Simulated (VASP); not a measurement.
Wanted: the native input for a VASP 6.6.1 run.

| Property | Result |
| --- | --- |
| Task | single point |
| Functional | PBE |
| Dispersion | D3(BJ) |
| Potentials or basis | VASP PAW PBE potentials, release 64 (Te, Pb_d) |
| Cutoff | 500 eV |
| k mesh | 10 × 10 × 10 |
| Occupations | gaussian, width 0.05 eV |
| Spin | no spin polarisation |
| Dipole correction | no |
| Further INCAR settings | ALGO = Normal; EDIFF = 1e-06; NBANDS = 17 |

The structure of TePb lies in POSCAR:

```
TePb
1.0
    0.0000000000      3.0033885768      3.0033885768
    3.0033885768      0.0000000000      3.0033885768
    3.0033885768      3.0033885768      0.0000000000
Te Pb
1 1
Direct
    0.5000000000      0.5000000000      0.5000000000
    0.0000000000      0.0000000000      0.0000000000
```

One way to write it, as run:

INCAR

```
SYSTEM = TePb
PREC = Accurate
ENCUT = 500
EDIFF = 1E-6
ISMEAR = 0
SIGMA = 0.05
LREAL = .FALSE.
LASPH = .TRUE.
NELM = 120
ALGO = Normal
ISIF = 2
LWAVE = .FALSE.
LCHARG = .FALSE.
GGA = PE
IVDW = 12
NBANDS = 17
GGA_COMPAT = .FALSE.
```

KPOINTS

```
Automatic mesh
0
G
  10 10 10
  0 0 0
```

Potentials or basis: VASP PAW PBE potentials, release 64 (Te, Pb_d).

Launch:

```console
$ cat potpaw_PBE.64/Te/POTCAR potpaw_PBE.64/Pb_d/POTCAR > POTCAR
$ mpirun -np 1 vasp_std > vasp.out
```

It gave:

* Pressure: 15.9 GPa
* Band gap on the k mesh: 0.11 eV
* Dispersion energy per atom: -0.504 eV

Caveat: the cell stands under pressure; spin-orbit coupling is left out, which moves the levels of the heavy elements.

It took 35 s on 1 thread of Intel(R) Xeon(R) Processor (Emerald Rapids) (shared host), peak memory 0.21 GiB.
